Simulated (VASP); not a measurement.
# W (Im-3m) in VASP: notebook

W is run at these levels: r2SCAN; tasks: single point.

Everything below comes from runs of VASP 6.6.1. Logs are shortened: lines on timing, memory, paths and dates and some standing lists are left out, and cuts for length are marked.

## Step 1: The cell of the first run

Symmetry: Im-3m, No. 229, cubic system. Conventional cell: a = 3.037 Å, b = 3.037 Å, c = 3.037 Å, α = 90.00°, β = 90.00°, γ = 90.00°. W (site symmetry m-3m) has 14 W at 2.63 to 3.04 Å within 3.5 Å.

## Step 2: Single point, r2SCAN (14.01 Å³/atom)

File POSCAR:

```
W
1.0
   -1.5186921239      1.5186921239      1.5186921239
    1.5186921239     -1.5186921239      1.5186921239
    1.5186921239      1.5186921239     -1.5186921239
W
1
Direct
    0.0000000000      0.0000000000      0.0000000000
```

File INCAR.step1:

```
SYSTEM = W
PREC = Accurate ; ENCUT = 520
ISMEAR = -1 ; SIGMA = 0.1
LREAL = .FALSE. ; LASPH = .TRUE.
NELM = 80 ; NBANDS = 13
GGA = PE ; ALGO = Normal
EDIFF = 1E-4 ; LWAVE = .TRUE.
LCHARG = .FALSE.
```

File INCAR.step2:

```
SYSTEM = W
PREC = Accurate ; ENCUT = 520
EDIFF = 1E-7 ; ISMEAR = -1
SIGMA = 0.1 ; LREAL = .FALSE.
LASPH = .TRUE. ; NELM = 80
ALGO = Normal ; ISIF = 2
LWAVE = .FALSE. ; LCHARG = .TRUE.
METAGGA = R2SCAN ; LMIXTAU = .TRUE.
LELF = .TRUE. ; LVHAR = .TRUE.
NBANDS = 13 ; ISTART = 1
```

File KPOINTS:

```
regular mesh
0
G
  23 23 23
  0 0 0
```

Potentials or basis: VASP PAW PBE potentials, release 64 (W_sv).

Run with:

```console
$ cat potpaw_PBE.64/W_sv/POTCAR > POTCAR
$ cp INCAR.step1 INCAR
$ mpirun -np 1 vasp_std > vasp.out
$ cp INCAR.step2 INCAR
$ mpirun -np 1 vasp_std > vasp.out
```

OUTCAR:

```text
SYSTEM = W
   PREC = Accurate
   ENCUT = 520
   EDIFF = 1E-7
   ISMEAR = -1
   LREAL = .FALSE.
   LASPH = .TRUE.
   NELM = 80
   ISIF = 2
   METAGGA = R2SCAN
   ISTART = 1

 ion  position               nearest neighbor table
   1  0.000  0.000  0.000-

  LATTYP: Found a body centered cubic cell.
 ALAT       =     3.0373842478

  Lattice vectors:

 A1 = (  -1.5186921239,   1.5186921239,   1.5186921239)
 A2 = (   1.5186921239,  -1.5186921239,   1.5186921239)
 A3 = (   1.5186921239,   1.5186921239,  -1.5186921239)

Analysis of symmetry for initial positions (statically):
=====================================================================
 Subroutine PRICEL returns:
 Original cell was already a primitive cell.

 Routine SETGRP: Setting up the symmetry group for a
 body centered cubic supercell.

 Subroutine GETGRP returns: Found 48 space group operations
 (whereof 48 operations were pure point group operations)
 out of a pool of 48 trial point group operations.

The static configuration has the point symmetry O_h .

Analysis of symmetry for dynamics (positions and initial velocities):
=====================================================================
 Subroutine PRICEL returns:
 Original cell was already a primitive cell.

 Routine SETGRP: Setting up the symmetry group for a
 body centered cubic supercell.

 Subroutine GETGRP returns: Found 48 space group operations
 (whereof 48 operations were pure point group operations)
 out of a pool of 48 trial point group operations.

The dynamic configuration has the point symmetry O_h .

 Subroutine INISYM returns: Found 48 space group operations
 (whereof 48 operations are pure point group operations),
 and found     1 'primitive' translations

----------------------------------------------------------------------------------------

                                     Primitive cell

  volume of cell :      14.0110

  direct lattice vectors                    reciprocal lattice vectors
    -1.518692124  1.518692124  1.518692124     0.000000000  0.329230653  0.329230653
     1.518692124 -1.518692124  1.518692124     0.329230653  0.000000000  0.329230653
     1.518692124  1.518692124 -1.518692124     0.329230653  0.329230653  0.000000000

  length of vectors
     2.630451920  2.630451920  2.630451920     0.465602455  0.465602455  0.465602455

  position of ions in fractional coordinates (direct lattice)
     0.000000000  0.000000000  0.000000000

  ion indices of the primitive-cell ions
   primitive index   ion index
                 1           1

----------------------------------------------------------------------------------------

 KPOINTS: regular mesh

Automatic generation of k-mesh.
 Grid dimensions read from file:
 generate k-points for:   23   23   23

 Generating k-lattice:

  Cartesian coordinates                     Fractional coordinates (reciprocal lattice)
     0.000000000  0.014314376  0.014314376     0.043478261  0.000000000  0.000000000
     0.014314376  0.000000000  0.014314376     0.000000000  0.043478261  0.000000000
     0.014314376  0.014314376  0.000000000     0.000000000  0.000000000  0.043478261

  Length of vectors
     0.020243585  0.020243585  0.020243585

  Shift w.r.t. Gamma in fractional coordinates (k-lattice)
     0.000000000  0.000000000  0.000000000

 Subroutine IBZKPT returns following result:
 ===========================================

 Found    364 irreducible k-points:

 Following reciprocal coordinates:
            Coordinates               Weight
  0.000000  0.000000  0.000000      1.000000
  0.043478  0.000000  0.000000     12.000000
  0.086957  0.000000  0.000000     12.000000
  0.130435  0.000000  0.000000     12.000000
  0.173913  0.000000  0.000000     12.000000
  0.217391  0.000000  0.000000     12.000000
[... 16 lines left out ...]
  0.478261  0.043478  0.000000     24.000000
  0.086957  0.086957  0.000000     24.000000
 [... further k-points ...]
   k-points           NKPTS =    364   k-points in BZ     NKDIM =    364   number of bands    NBANDS=     13
   number of dos      NEDOS =    301   number of ions     NIONS =      1
   total plane-waves  NPLWV =   8000
   dimension x,y,z NGX =    20 NGY =   20 NGZ =   20
   dimension x,y,z NGXF=    40 NGYF=   40 NGZF=   40
   ions per type =               1
   NGX,Y,Z   is equivalent  to a cutoff of  12.64, 12.64, 12.64 a.u.
   NGXF,Y,Z  is equivalent  to a cutoff of  25.28, 25.28, 25.28 a.u.
 SYSTEM =  W
   PREC   = accura    normal or accurate (medium, high low for compatibility)
   ISTART =      1    job   : 0-new  1-cont  2-samecut
   ICHARG =      0    charge: 1-file 2-atom 10-const
   ISPIN  =      1    spin polarized calculation?
   LNONCOLLINEAR =      F non collinear calculations
   LSORBIT =      F    spin-orbit coupling
   LASPH  =      T    aspherical Exc in radial PAW
   ENCUT  =  520.0 eV  38.22 Ry    6.18 a.u.   4.89  4.89  4.89*2*pi/ulx,y,z
   NELM   =     80;   NELMIN=  2; NELMDL=  0     # of ELM steps
   EDIFF  = 0.1E-06   stopping-criterion for ELM
   LREAL  =      F    real-space projection
   EDIFFG = 0.1E-05   stopping-criterion for IOM
   NSW    =      0    number of steps for IOM
   IBRION =     -1    ionic relax: 0-MD 1-quasi-New 2-CG
   NFREE  =      0    steps in history (QN), initial steepest desc. (CG)
   ISIF   =      2    stress and relaxation
   ISYM   =      2    0-nonsym 1-usesym 2-fastsym
   POTIM  = 0.5000    time-step for ionic-motion
   TEBEG  =    0.0;   TEEND  =   0.0 temperature during run
   PSTRESS=    0.0 pullay stress
   NELECT =      14.0000    total number of electrons
   NUPDOWN=      -1.0000    fix difference up-down
   EMIN   =  10.00;   EMAX   =-10.00  energy-range for DOS
   EFERMI =   0.00;   METHOD = LEGACY
   ISMEAR =    -1;   SIGMA  =   0.10  broadening in eV -4-tet -1-fermi 0-gaus
   EFERMI_NEDOS =   21; number of points for ismear=-14 and -15
   IALGO  =     38    algorithm
   IMIX   =      4    mixing-type and parameters
     AMIX     =   0.40;   BMIX     =  1.00
     AMIX_MAG =   1.60;   BMIX_MAG =  1.00
  volume/ion in A,a.u.               =      14.01        94.55
  Fermi-wavevector in a.u.,A,eV,Ry     =   1.636670  3.092858 36.445769  2.678688
  Thomas-Fermi vector in A             =   2.727938
   LORBIT       =      0    0 simple, 1 ext, 2 COOP (PROOUT), +10 PAW based schemes
   METAGGA = R2SCAN    functional components
   LHFCALC =     F    Hartree Fock is set to
   AEXX    =    0.0000 exact exchange contribution
   IVDW    =     0    specifies the selected vdW correction
   LEPSILON=     F    determine dielectric tensor
   LRPA    =     F    only Hartree local field effects (RPA)
 non-spin polarized calculation
  energy-cutoff  :      520.00
  volume of cell :       14.01
 maximum number of plane-waves:       387
   NGX =  9   NGY =  9   NGZ =  9

 number of electron      14.0000002 magnetization

 Free energy of the ion-electron system (eV)
  ---------------------------------------------------
  ext. energy  EPLUGINS =         0.00000000
  ---------------------------------------------------
  free energy    TOTEN  =       -51.06040044 eV

  energy without entropy =      -51.04810606  energy(sigma->0) =      -51.05425325

 E-fermi :  13.1927     XC(G=0): -15.7776

 val. band max:       13.1765859563   @ k =  -0.2609   0.3043   0.1304
 cond. band min:      13.2091340094   @ k =  -0.1739   0.1739   0.1739
 fundamental gap:      0.0325480532
 Fermi energy:        13.1926758570

 k-point     1 :       0.0000    0.0000    0.0000
  band No.  band energies     occupation
      1     -62.8224      2.00000
      2     -25.4335      2.00000
      3     -25.4335      2.00000
      4     -25.4335      2.00000
      5       2.3683      2.00000
      6      11.6450      2.00000
      7      11.6451      2.00000
      8      11.6451      2.00000
      9      15.9999      0.00000
     10      15.9999      0.00000
     11      28.6769      0.00000
     12      28.6769      0.00000
     13      28.6769      0.00000

 k-point     2 :       0.0435    0.0000    0.0000
  band No.  band energies     occupation
      1     -62.8177      2.00000
      2     -25.4756      2.00000
      3     -25.4460      2.00000
      4     -25.4338      2.00000
      5       2.4810      2.00000
      6      11.5726      2.00000
      7      11.6288      2.00000
      8      11.7536      2.00000
      9      15.8723      0.00000
     10      15.9975      0.00000
     11      28.7797      0.00000
     12      28.8656      0.00000
     13      28.9809      0.00000

 k-point     3 :       0.0870    0.0000    0.0000
  band No.  band energies     occupation
      1     -62.8039      2.00000
      2     -25.5977      2.00000
      3     -25.4825      2.00000
      4     -25.4348      2.00000
      5       2.8098      2.00000
      6      11.3671      2.00000
      7      11.5670      2.00000
      8      12.0770      1.99997
      9      15.5653      0.00000
     10      15.9950      0.00000
     11      29.0632      0.00000
     12      29.4193      0.00000
     13      29.8094      0.00000
[... 305 lines left out ...]
 k-point    23 :       0.4783    0.0435    0.0000
  band No.  band energies     occupation
      1     -62.5637      2.00000
      2     -27.4535      2.00000
      3     -26.0863      2.00000
      4     -25.4697      2.00000
      5       5.7942      2.00000
      6       8.7645      2.00000
      7      14.0266      0.00048
      8      15.8969      0.00000
      9      17.2901      0.00000
     10      20.8332      0.00000
     11      25.7150      0.00000
     12      26.9415      0.00000
     13      32.6852      0.00000

 k-point    24 :       0.0870    0.0870    0.0000
  band No.  band energies     occupation
      1     -62.7696      2.00000
      2     -25.8932      2.00000
      3     -25.5374      2.00000
      4     -25.4739      2.00000
      5       3.6231      2.00000
      6      11.0107      2.00000
      7      11.1622      2.00000
      8      13.0005      1.74461
      9      14.9903      0.00000
     10      16.1450      0.00000
     11      29.6662      0.00000
     12      30.8577      0.00000
     13      31.3659      0.00000

 [... further k-points ...]

------------------------ aborting loop because EDIFF is reached ----------------------------------------

  FORCE on cell =-STRESS in cart. coord.  units (eV):
  Direction    XX          YY          ZZ          XY          YZ          ZX
  --------------------------------------------------------------------------------------
  -------------------------------------------------------------------------------------
  Total        4.7839126      4.7839126      4.7839126     -0.0000000     -0.0000000      0.0000000
  in kB      547.0469504    547.0469504    547.0469504     -0.0000000     -0.0000000      0.0000000
  external PRESSURE =     547.0469504 kB  Pullay stress =       0.0000000 kB

 VOLUME and BASIS-vectors are now :
 -----------------------------------------------------------------------------
  energy-cutoff  :      520.00
  volume of cell :       14.01
      direct lattice vectors                 reciprocal lattice vectors
    -1.518692124  1.518692124  1.518692124     0.000000000  0.329230653  0.329230653
     1.518692124 -1.518692124  1.518692124     0.329230653  0.000000000  0.329230653
     1.518692124  1.518692124 -1.518692124     0.329230653  0.329230653  0.000000000

 POSITION                                       TOTAL-FORCE (eV/Angst)
 -----------------------------------------------------------------------------------
      0.00000      0.00000      0.00000         0.000000     -0.000000     -0.000000
 -----------------------------------------------------------------------------------
    total drift:                                0.000000     -0.000000      0.000000

  FREE ENERGIE OF THE ION-ELECTRON SYSTEM (eV)
  ---------------------------------------------------
  free  energy   TOTEN  =       -51.0604004440 eV

  energy  without entropy=      -51.0481060646  energy(sigma->0) =      -51.05425325
```

Run time: 3.3 min. Hardware: 1 thread of Intel Xeon 8481C, shared host; peak memory 0.18 GiB.

Results:

- Free energy: -51.0604 eV
- Pressure: 54.7 GPa
- Band gap on the k mesh: zero (bands 7 and 8 overlap by 7.52 eV)

Caveat: the cell stands under pressure; the PAW data sets were made with another functional, which shifts forces and pressure a little; spin-orbit coupling is left out, which moves the levels of the heavy elements.

## Step 3: Single point, r2SCAN (14.65 Å³/atom)

This run uses another cell than the first one, of 14.65 Å³/atom.

File POSCAR:

```
W
1.0
   -1.5413625128      1.5413625128      1.5413625128
    1.5413625128     -1.5413625128      1.5413625128
    1.5413625128      1.5413625128     -1.5413625128
W
1
Direct
    0.0000000000      0.0000000000      0.0000000000
```

File INCAR.step1:

```
SYSTEM = W
ALGO = Normal ; EDIFF = 1E-4
ENCUT = 520 ; GGA = PE
ISMEAR = -1 ; LASPH = .True.
LCHARG = .False. ; LREAL = .False.
LWAVE = .True. ; NBANDS = 13
NELM = 60 ; PREC = Accurate
SIGMA = 0.1
```

File INCAR.step2:

```
SYSTEM = W
ALGO = Normal ; EDIFF = 1E-6
ENCUT = 520 ; ISIF = 2
ISMEAR = -1 ; ISTART = 1
LASPH = .True. ; LCHARG = .True.
LELF = .True. ; LMIXTAU = .True.
LREAL = .False. ; LVHAR = .True.
LWAVE = .False. ; METAGGA = R2SCAN
NBANDS = 13 ; NELM = 60
PREC = Accurate ; SIGMA = 0.1
```

File KPOINTS:

```
k-points
0
Gamma
  23 23 23
  0 0 0
```

Potentials or basis: VASP PAW PBE potentials, release 64 (W_sv).

Run with:

```console
$ cat potpaw_PBE.64/W_sv/POTCAR > POTCAR
$ cp INCAR.step1 INCAR
$ mpirun -np 1 vasp_std > vasp.out
$ cp INCAR.step2 INCAR
$ mpirun -np 1 vasp_std > vasp.out
```

It took 3.1 min on 1 thread of Intel Xeon 8481C, shared host; peak memory 0.18 GiB.

It converged, with:

| Property | Result |
| --- | --- |
| Free energy | -51.2336 eV |
| Pressure | 33.0 GPa |
| Band gap on the k mesh | zero (bands 7 and 8 overlap by 7.08 eV) |

Levels at points of the mesh, in eV from the Fermi level:
```tsv
k point	band 5	band 6	band 7	band 8	band 9	band 10
(0.00, 0.00, 0.00)	-10.57	-1.44	-1.44	-1.44	2.73	2.73
```

Caveat: the cell stands under pressure; the PAW data sets were made with another functional, which shifts forces and pressure a little; spin-orbit coupling is left out, which moves the levels of the heavy elements.

## Step 4: Single point, r2SCAN (15.28 Å³/atom)

This run uses another cell than the first one, of 15.28 Å³/atom.

File POSCAR:

```
W
1.0
   -1.5633849526      1.5633849526      1.5633849526
    1.5633849526     -1.5633849526      1.5633849526
    1.5633849526      1.5633849526     -1.5633849526
W
1
Direct
    0.0000000000      0.0000000000      0.0000000000
```

File INCAR.step1:

```
SYSTEM = W
PREC = Accurate
ENCUT = 520
ISMEAR = -1
SIGMA = 0.1
LREAL = .FALSE.
LASPH = .TRUE.
NELM = 80
NBANDS = 13
GGA = PE
ALGO = Normal
EDIFF = 1E-4
LWAVE = .TRUE.
LCHARG = .FALSE.
```

File INCAR.step2:

```
SYSTEM = W
PREC = Accurate
ENCUT = 520
EDIFF = 1E-6
ISMEAR = -1
SIGMA = 0.1
LREAL = .FALSE.
LASPH = .TRUE.
NELM = 80
ALGO = Normal
ISIF = 2
LWAVE = .FALSE.
LCHARG = .FALSE.
METAGGA = R2SCAN
LMIXTAU = .TRUE.
NBANDS = 13
ISTART = 1
```

File KPOINTS:

```
Automatic mesh
0
G
  23 23 23
  0 0 0
```

Run with:

```console
$ cat potpaw_PBE.64/W_sv/POTCAR > POTCAR
$ cp INCAR.step1 INCAR
$ mpirun -np 1 vasp_std > vasp.out
$ cp INCAR.step2 INCAR
$ mpirun -np 1 vasp_std > vasp.out
```

It took 3 min on 1 thread of Intel Xeon 8481C, shared host; peak memory 0.18 GiB.

Results (log left out):

```yaml
Free_energy: -51.3288 eV
Pressure: 15.3 GPa
Band_gap_on_the_k_mesh: zero (bands 7 and 8 overlap by 6.69 eV)
```

Levels at points of the mesh, in eV from the Fermi level:
| k point | band 4 | band 5 | band 6 | band 7 | band 8 | band 9 | band 10 | band 11 |
| --- | --- | --- | --- | --- | --- | --- | --- | --- |
| (0.00, 0.00, 0.00) | -38.86 | -10.33 | -1.34 | -1.34 | -1.34 | 2.65 | 2.65 | 15.34 |

Caveat: the cell stands under pressure; the PAW data sets were made with another functional, which shifts forces and pressure a little; spin-orbit coupling is left out, which moves the levels of the heavy elements.

## Step 5: Summary

| cell | gap on the mesh (eV) | pressure (GPa) |
| --- | --- | --- |
| a = 2.630 Å, angles 109.5°, 1 atom | none | 54.7 |
| a = 2.670 Å, angles 109.5°, 1 atom | none | 33.0 |
| a = 2.708 Å, angles 109.5°, 1 atom | none | 15.3 |

Alike in all rows: task single point; level r2SCAN; potentials or basis VASP PAW PBE potentials, release 64 (W_sv); no spin polarisation; k mesh 23 × 23 × 23; cutoff (eV) 520; smearing fermi-dirac 0.1 eV.

Caveats: the cell stands under pressure; the PAW data sets were made with another functional, which shifts forces and pressure a little; spin-orbit coupling is left out, which moves the levels of the heavy elements.

Absolute energies hang on the potentials; compare differences alone.

The gap in the log of VASP goes by the Fermi energy; the results here count the filled bands.